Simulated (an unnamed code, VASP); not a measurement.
**Two plane-wave programs on OsPd3**

```
Pd Os
1.0
     3.88329    0.00000    0.00000
     0.00000    3.88329    0.00000
     0.00000    0.00000    3.88329
Pd Os
3 1
Direct
  0.00000 0.50000 0.50000
  0.50000 0.00000 0.50000
  0.50000 0.50000 0.00000
  0.00000 0.00000 0.00000
```

Alike in both runs: functional r2SCAN; k mesh 4 × 4 × 4; occupations gaussian, width 0.1 eV; no spin polarisation.

The unnamed code relaxed the structure, and its values are those at the end. VASP's run is a single point on that final structure, the one shown.

|  | VASP | unnamed code |
| --- | --- | --- |
| version | VASP 6.6.1 | unnamed code |
| potentials or method | VASP PAW PBE potentials, release 64 (Pd, Os) | scalar-relativistic, plane waves, PAW |
| plane-wave cutoff (eV) | 520 | 500 |
| valence electrons in the cell | 38 | 70 |

```tsv
	VASP	unnamed code	unnamed code less VASP
gap on the k mesh at the Fermi level (eV)	none	none	-
pressure (GPa)	1.1	0.4	-0.78
```

VASP's potentials were made for PBE, not for r2SCAN. A gap of «none» marks a metal or a gap that the smearing closes. VASP's potentials hold 38 valence electrons a cell and the unnamed code's 70, so a difference there can come from the potentials and not from the codes.

The k mesh is coarse, so the values compare programs but aren't converged. Spin-orbit coupling is off throughout.

How long it took:

|  | unnamed code | VASP |
| --- | --- | --- |
| wall time | 17 s | not given |
| run on | 1 thread | 1 core |
| processor | AMD EPYC 7B13 (Zen 3) | Intel Xeon 6975P-C (Granite Rapids) |
| launch command | `dft run input.yaml --threads 1 --pin off --max-ram 2560MiB --backend cpu --events-out ev --progress --plain --runs-dir out` | `mpirun -np 1 vasp_std > vasp.out` |

Each time is that of a single run on a shared host, so it is rough. The unnamed code's time covers its whole relaxation, of 5 steps. The unnamed code was a development build.
